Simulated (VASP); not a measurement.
Set up this calculation in VASP 6.6.1, as the native input.

- Task: single point
- Functional: PBE
- Dispersion: D3(BJ)
- Potentials or basis: VASP PAW PBE potentials, release 64 (Si)
- Cutoff: 400 eV
- k mesh: 15 × 15 × 1
- Occupations: gaussian, width 0.1 eV
- Spin: no spin polarisation
- Dipole correction: yes
- Further INCAR settings: ALGO = Normal; EDIFF = 1e-06; NBANDS = 11; NELMDL = -8

The structure of Si lies in POSCAR:

```
Si
1.0
    3.7300000000      0.0000000000      0.0000000000
   -1.8650000000      3.2302747561      0.0000000000
    0.0000000000      0.0000000000     28.0000000000
Si
2
Direct
    0.3333333333      0.6666666667      0.5000000000
    0.6666666667      0.3333333333      0.5000000000
```

One way to write it, as run:

INCAR

```
SYSTEM = Si
  PREC = Accurate
  ENCUT = 400
  EDIFF = 1E-6
  ISMEAR = 0
  SIGMA = 0.1
  LREAL = .FALSE.
  LASPH = .TRUE.
  NELM = 120
  ALGO = Normal
  ISIF = 2
  LWAVE = .FALSE.
  LCHARG = .FALSE.
  LDIPOL = .TRUE.
  IDIPOL = 3
  DIPOL = 0.5 0.5 0.500
  GGA = PE
  IVDW = 12
  NBANDS = 11
  GGA_COMPAT = .FALSE.
  NELMDL = -8
```

KPOINTS

```
regular mesh
0
G
  15 15 1
  0 0 0
```

Potentials or basis: VASP PAW PBE potentials, release 64 (Si).

Run with:

```console
$ cat potpaw_PBE.64/Si/POTCAR > POTCAR
$ mpirun -np 1 vasp_std > vasp.out
```

It gave:

- Band gap on the k mesh: zero (filled and empty bands touch)
- Dispersion energy per atom: -0.203 eV

It used 95 s of CPU time on 1 thread of Intel(R) Xeon(R) Processor (Emerald Rapids) (shared host).
